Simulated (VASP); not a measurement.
# Sr6HO6 in VASP: single point with PBE+D3(BJ)

Aim: the single point of Sr6HO6 with PBE+D3(BJ).

Everything below comes from runs of VASP 6.6.1. Logs are shortened: lines on timing, memory, paths and dates and some standing lists are left out, and cuts for length are marked.

## (1) The cell of the first run

The cell holds a slab with vacuum, 26 atoms: a = 7.282 Å, b = 7.282 Å, c = 23.899 Å, α = 90.00°, β = 90.00°, γ = 90.00°.

## (2) Single point, PBE+D3(BJ)

Contents of INCAR:

```
SYSTEM = Sr6HO6
PREC = Accurate
ENCUT = 520
EDIFF = 1E-6
ISMEAR = 0
SIGMA = 0.05
LREAL = Auto
LASPH = .TRUE.
NELM = 80
ALGO = Normal
ISIF = 2
LWAVE = .FALSE.
LCHARG = .FALSE.
LDIPOL = .TRUE.
IDIPOL = 3
DIPOL = 0.5 0.5 0.461
GGA = PE
IVDW = 12
NBANDS = 116
```

Contents of KPOINTS:

```
Automatic mesh
0
G
  2 2 1
  0 0 0
```

Contents of POSCAR:

```
Sr6HO6
1.0
    7.2816362033      0.0000000000      0.0000000000
    0.0000000000      7.2816362033      0.0000000000
    0.0000000000      0.0000000000     23.8988943375
Sr O H
12 12 2
Direct
    0.2500000000      0.2500000000      0.3347435194
    0.2500000000      0.7500000000      0.3347435194
    0.7500000000      0.2500000000      0.3347435194
    0.7500000000      0.7500000000      0.3347435194
    0.5000000000      0.5000000000      0.4408051842
    0.5000000000      0.0000000000      0.4408051842
    0.0000000000      0.5000000000      0.4408051842
    0.0000000000      0.0000000000      0.4408051842
    0.7500000000      0.7500000000      0.5478546257
    0.7500000000      0.2500000000      0.5478546257
    0.2500000000      0.7500000000      0.5478546257
    0.2500000000      0.2500000000      0.5478546257
    0.5000000000      0.5000000000      0.3347435194
    0.5000000000      0.0000000000      0.3347435194
    0.0000000000      0.5000000000      0.3347435194
    0.0000000000      0.0000000000      0.3347435194
    0.7500000000      0.7500000000      0.4413182830
    0.7500000000      0.2500000000      0.4413182830
    0.2500000000      0.7500000000      0.4413182830
    0.2500000000      0.2500000000      0.4413182830
    0.0000000000      0.0000000000      0.5457666562
    0.0000000000      0.5000000000      0.5457666562
    0.5000000000      0.0000000000      0.5457666562
    0.5000000000      0.5000000000      0.5457666562
    0.2500000000      0.2500000000      0.6884469038
    0.2500000000      0.2500000000      0.7198291088
```

Potentials or basis: VASP PAW PBE potentials, release 64 (Sr_sv, O, H).

Command:

```
$ cat potpaw_PBE.64/Sr_sv/POTCAR potpaw_PBE.64/O/POTCAR potpaw_PBE.64/H/POTCAR > POTCAR
$ mpirun -np 4 vasp_std > vasp.out
```

OUTCAR:

```text
SYSTEM = Sr6HO6
   PREC = Accurate
   ENCUT = 520
   EDIFF = 1E-6
   ISMEAR = 0
   LREAL = Auto
   LASPH = .TRUE.
   NELM = 80
   ISIF = 2
   GGA = PE
   IVDW = 12
 IVDW          = 12

 ion  position               nearest neighbor table
   1  0.250  0.250  0.335-  20 2.55  14 2.57  15 2.57  16 2.57  13 2.57   6 3.61   7 3.61   8 3.61
                             5 3.61   3 3.64   2 3.64   2 3.64   3 3.64  12 5.09
   2  0.250  0.750  0.335-  19 2.55  14 2.57  15 2.57  16 2.57  13 2.57   6 3.61   7 3.61   8 3.61
                             5 3.61   4 3.64   1 3.64   1 3.64   4 3.64  11 5.09
   3  0.750  0.250  0.335-  18 2.55  14 2.57  15 2.57  16 2.57  13 2.57   6 3.61   7 3.61   8 3.61
                             5 3.61   4 3.64   1 3.64   4 3.64   1 3.64  10 5.09
   4  0.750  0.750  0.335-  17 2.55  14 2.57  15 2.57  16 2.57  13 2.57   6 3.61   7 3.61   8 3.61
                             5 3.61   3 3.64   2 3.64   3 3.64   2 3.64   9 5.09
   5  0.500  0.500  0.441-  24 2.51  13 2.53  18 2.57  19 2.57  20 2.57  17 2.57   3 3.61   4 3.61
                             1 3.61   2 3.61  11 3.63  12 3.63   9 3.63  10 3.63   6 3.64   7 3.64
   6  0.500  0.000  0.441-  23 2.51  14 2.53  18 2.57  19 2.57  20 2.57  17 2.57   3 3.61   4 3.61
                             1 3.61   2 3.61  11 3.63  12 3.63   9 3.63  10 3.63   5 3.64   8 3.64
   7  0.000  0.500  0.441-  22 2.51  15 2.53  18 2.57  19 2.57  20 2.57  17 2.57   3 3.61   4 3.61
                             1 3.61   2 3.61  11 3.63  12 3.63   9 3.63  10 3.63   5 3.64   8 3.64
   8  0.000  0.000  0.441-  21 2.51  16 2.53  18 2.57  19 2.57  20 2.57  17 2.57   3 3.61   4 3.61
                             1 3.61   2 3.61  11 3.63  12 3.63   9 3.63  10 3.63   6 3.64   7 3.64
   9  0.750  0.750  0.548-  17 2.55  21 2.57  22 2.57  23 2.57  24 2.57   6 3.63   7 3.63   8 3.63
[... 4 lines left out ...]
                             5 3.63  12 3.64   9 3.64  12 3.64   9 3.64   2 5.09
  12  0.250  0.250  0.548-  20 2.55  21 2.57  22 2.57  23 2.57  24 2.57   6 3.63   7 3.63   8 3.63
                             5 3.63  11 3.64  10 3.64  11 3.64  10 3.64   1 5.09
  13  0.500  0.500  0.335-   5 2.53   2 2.57   3 2.57   4 2.57   1 2.57
  14  0.500  0.000  0.335-   6 2.53   2 2.57   3 2.57   4 2.57   1 2.57
  15  0.000  0.500  0.335-   7 2.53   2 2.57   3 2.57   4 2.57   1 2.57
  16  0.000  0.000  0.335-   8 2.53   2 2.57   3 2.57   4 2.57   1 2.57
  17  0.750  0.750  0.441-   9 2.55   4 2.55   6 2.57   7 2.57   8 2.57   5 2.57
  18  0.750  0.250  0.441-  10 2.55   3 2.55   6 2.57   7 2.57   8 2.57   5 2.57
  19  0.250  0.750  0.441-  11 2.55   2 2.55   6 2.57   7 2.57   8 2.57   5 2.57
  20  0.250  0.250  0.441-  12 2.55   1 2.55   6 2.57   7 2.57   8 2.57   5 2.57
  21  0.000  0.000  0.546-   8 2.51   9 2.57  10 2.57  11 2.57  12 2.57
  22  0.000  0.500  0.546-   7 2.51   9 2.57  10 2.57  11 2.57  12 2.57
  23  0.500  0.000  0.546-   6 2.51   9 2.57  10 2.57  11 2.57  12 2.57
  24  0.500  0.500  0.546-   5 2.51   9 2.57  10 2.57  11 2.57  12 2.57
  25  0.250  0.250  0.688-  26 0.75
  26  0.250  0.250  0.720-  25 0.75

  LATTYP: Found a simple tetragonal cell.
 ALAT       =     7.2816362033
[... 184 lines left out ...]
  Fermi-wavevector in a.u.,A,eV,Ry     =   0.875784  1.654991 10.435627  0.766997
  Thomas-Fermi vector in A             =   1.995503
   LORBIT       =      0    0 simple, 1 ext, 2 COOP (PROOUT), +10 PAW based schemes
   GGA     = PE    functional components
   LHFCALC =     F    Hartree Fock is set to
   AEXX    =    0.0000 exact exchange contribution
   IVDW    =    12    specifies the selected vdW correction
   LEPSILON=     F    determine dielectric tensor
   LRPA    =     F    only Hartree local field effects (RPA)
 non-spin polarized calculation
 Gauss-broadening in eV      SIGMA  =   0.05
  energy-cutoff  :      520.00
  volume of cell :     1267.17
 maximum number of plane-waves:     34113
   NGX = 27   NGY = 27   NGZ = 89

 dipolmoment           0.000000      0.000000      0.000001 electrons x Angstroem

 number of electron     193.9999925 magnetization

 dipolmoment           0.000000      0.000000     -0.092769 electrons x Angstroem

 Free energy of the ion-electron system (eV)
  ---------------------------------------------------
  ext. energy  EPLUGINS =         0.00000000
  ---------------------------------------------------
  free energy    TOTEN  =      -148.05838480 eV

  energy without entropy =     -148.05838480  energy(sigma->0) =     -148.05838480

 E-fermi :  -1.5022     XC(G=0):  -3.9550

 val. band max:       -1.7931414501   @ k =   0.0000   0.0000   0.0000
 cond. band min:       0.6415684649   @ k =   0.0000   0.0000   0.0000
 fundamental gap:      2.4347099150
 Fermi energy:        -1.5022231210

 k-point     1 :       0.0000    0.0000    0.0000
  band No.  band energies     occupation
      1     -34.8313      2.00000
      2     -34.7858      2.00000
      3     -34.7816      2.00000
      4     -34.7447      2.00000
      5     -34.7314      2.00000
      6     -34.6834      2.00000
[... 325 lines left out ...]
    108       2.9141      0.00000
    109       2.9195      0.00000
 [bands above 109 left out]

------------------------ aborting loop because EDIFF is reached ----------------------------------------

 vacuum level on the upper side and lower side of the slab       (xc-potential included)        -0.205         0.150

 Edisp (eV)   -4.03915

 E8    (eV) :    -2.0197

  FORCE on cell =-STRESS in cart. coord.  units (eV):
  Direction    XX          YY          ZZ          XY          YZ          ZX
  --------------------------------------------------------------------------------------
  -------------------------------------------------------------------------------------
  Total      -7.84532    -7.84532     0.90227     0.00000     0.00000     0.00000
  in kB      -9.91940    -9.91940     1.14081     0.00000     0.00000     0.00000
  external pressure =       -6.23 kB  Pullay stress =        0.00 kB

 VOLUME and BASIS-vectors are now :
 -----------------------------------------------------------------------------
  energy-cutoff  :      520.00
  volume of cell :     1267.17
      direct lattice vectors                 reciprocal lattice vectors
     7.281636203  0.000000000  0.000000000     0.137331772  0.000000000  0.000000000
     0.000000000  7.281636203  0.000000000     0.000000000  0.137331772  0.000000000
     0.000000000  0.000000000 23.898894337     0.000000000  0.000000000  0.041842940

 POSITION                                       TOTAL-FORCE (eV/Angst)
 -----------------------------------------------------------------------------------
      1.82041      1.82041      8.00000        -0.000000     -0.000000     -0.287041
      1.82041      5.46123      8.00000        -0.000000     -0.000000     -0.286306
      5.46123      1.82041      8.00000        -0.000000     -0.000000     -0.286306
      5.46123      5.46123      8.00000        -0.000000     -0.000000     -0.286362
      3.64082      3.64082     10.53476         0.000565      0.000565      0.013196
      3.64082      0.00000     10.53476         0.000565     -0.000565      0.013196
[... 18 lines left out ...]
      1.82041      1.82041     16.45312        -0.000000     -0.000000      0.006383
      1.82041      1.82041     17.20312        -0.000000     -0.000000     -0.010896
 -----------------------------------------------------------------------------------
    total drift:                                0.000000      0.000000     -0.019323

  FREE ENERGIE OF THE ION-ELECTRON SYSTEM (eV)
  ---------------------------------------------------
  free  energy   TOTEN  =      -152.0975305619 eV

  energy  without entropy=     -152.0975305619  energy(sigma->0) =     -152.09753056

 vacuum level on the upper side and lower side of the slab         1.630         1.947
```

OSZICAR:

```text
N       E                     dE             d eps       ncg     rms          rms(c)
DAV:   1     0.189531338386E+04    0.18953E+04   -0.88831E+04   792   0.138E+03
DAV:   2     0.100344147408E+03   -0.17950E+04   -0.17453E+04   904   0.367E+02
DAV:   3    -0.169925759071E+03   -0.27027E+03   -0.26851E+03   872   0.124E+02
[... 23 lines left out ...]
DAV:  27    -0.148058371326E+03   -0.33027E-04   -0.15566E-06   548   0.242E-03    0.362E-03
DAV:  28    -0.148058379756E+03   -0.84304E-05   -0.53979E-07   492   0.206E-03    0.804E-04
DAV:  29    -0.148058382740E+03   -0.29836E-05   -0.25778E-07   480   0.129E-03    0.572E-04
DAV:  30    -0.148058384034E+03   -0.12939E-05   -0.11371E-07   488   0.827E-04    0.516E-04
DAV:  31    -0.148058384797E+03   -0.76254E-06   -0.51439E-08   476   0.570E-04
   1 F= -.15209753E+03 E0= -.15209753E+03  d E =-.279914E-16
```

Wall time 9.2 min (4 MPI ranks of Intel Xeon Platinum 8259CL at 2.50GHz (Skylake/Cascade Lake), shared host); peak memory 0.47 GiB.

What came out:

* Free energy: -152.0975 eV
* Largest force: 0.287 eV/Å
* Band gap on the k mesh: 2.43 eV
* Dispersion energy per atom: -0.155 eV

Forces on the atoms (eV/Å):
```
Sr   0.000  0.000 -0.287
Sr   0.000  0.000 -0.286
Sr   0.000  0.000 -0.286
Sr   0.000  0.000 -0.286
Sr   0.001  0.001  0.013
Sr   0.001 -0.001  0.013
Sr  -0.001  0.001  0.013
Sr  -0.001 -0.001  0.013
Sr   0.000  0.000  0.047
Sr   0.000  0.000  0.051
Sr   0.000  0.000  0.051
Sr   0.000  0.000  0.016
O    0.000  0.000  0.223
O    0.000  0.000  0.223
O    0.000  0.000  0.223
O    0.000  0.000  0.223
O    0.000  0.000 -0.011
O    0.000  0.000 -0.012
O    0.000  0.000 -0.012
O    0.000  0.000 -0.007
O    0.003  0.003  0.021
O    0.003 -0.003  0.021
O   -0.003  0.003  0.021
O   -0.003 -0.003  0.021
H    0.000  0.000  0.006
H    0.000  0.000 -0.011
```

Levels at points of the mesh, in eV from the valence-band top:
| k point | band 94 | band 95 | band 96 | band 97 | band 98 | band 99 | band 100 | band 101 |
| --- | --- | --- | --- | --- | --- | --- | --- | --- |
| (0.00, 0.00, 0.00) | -0.13 | -0.10 | 0.00 | 0.00 | 2.43 | 2.79 | 3.22 | 3.31 |
| (0.50, 0.00, 0.00) | -0.45 | -0.45 | -0.34 | -0.34 | 2.94 | 3.17 | 3.40 | 3.43 |
| (0.50, 0.50, 0.00) | -0.26 | -0.26 | -0.26 | -0.26 | 3.45 | 3.45 | 3.49 | 3.66 |

Caveat: the k points lie up to 0.43 Å⁻¹ apart.
